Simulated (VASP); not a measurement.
Write the native input for VASP 6.6.1 that does the following.

```yaml
Task: single point
Functional: PBE
Potentials_or_basis: VASP PAW PBE potentials, release 64 (Zr_sv, B, Ga_d)
Cutoff: 420 eV
k_mesh: 3 × 3 × 4
Occupations: gaussian, width 0.1 eV
Spin: no spin polarisation
Dipole_correction: no
Further_INCAR_settings: ALGO = Normal; EDIFF = 1e-06; NBANDS = 53
```

The structure of Zr4GaB7 (a cell with a defect) lies in POSCAR:

```
Zr4GaB7
1.0
    6.3400000000      0.0000000000      0.0000000000
   -3.1700000000      5.4906010600      0.0000000000
    0.0000000000      0.0000000000      3.5330000000
Zr B Ga
4 7 1
Direct
    0.0000000000      0.0000000000      0.0000000000
    0.0000000000      0.5000000000      0.0000000000
    0.5000000000      0.0000000000      0.0000000000
    0.5000000000      0.5000000000      0.0000000000
    0.1666666667      0.3333333333      0.5000000000
    0.1666666667      0.8333333333      0.5000000000
    0.3333333333      0.6666666667      0.5000000000
    0.6666666667      0.3333333333      0.5000000000
    0.8333333333      0.1666666667      0.5000000000
    0.6666666667      0.8333333333      0.5000000000
    0.8333333333      0.6666666667      0.5000000000
    0.3333333333      0.1666666667      0.5000000000
```

One way to write it, as run:

INCAR

```
ALGO = Normal
EDIFF = 1E-6
ENCUT = 420
GGA = PE
GGA_COMPAT = False
ISIF = 2
ISMEAR = 0
LASPH = True
LCHARG = False
LREAL = False
LWAVE = False
NBANDS = 53
NELM = 120
PREC = Accurate
SIGMA = 0.1
```

KPOINTS

```
k-points
0
Gamma
  3 3 4
```

Potentials or basis: VASP PAW PBE potentials, release 64 (Zr_sv, B, Ga_d).

The run is started by

```bash
$ cat potpaw_PBE.64/Zr_sv/POTCAR potpaw_PBE.64/B/POTCAR potpaw_PBE.64/Ga_d/POTCAR > POTCAR
$ mpirun -np 1 vasp_std > vasp.out
```

Results of the run:

```
Pressure               : 26.0 GPa
Largest force          : 4.930 eV/Å
Band gap on the k mesh : zero (bands 41 and 42 overlap by 0.70 eV)
```

Caveat: the k points lie up to 0.44 Å⁻¹ apart, too coarse for converged energies and pressures of a metal.

Wall time 100 s on 1 thread of AMD EPYC 7571, with other jobs on the host, peak memory 0.18 GiB.
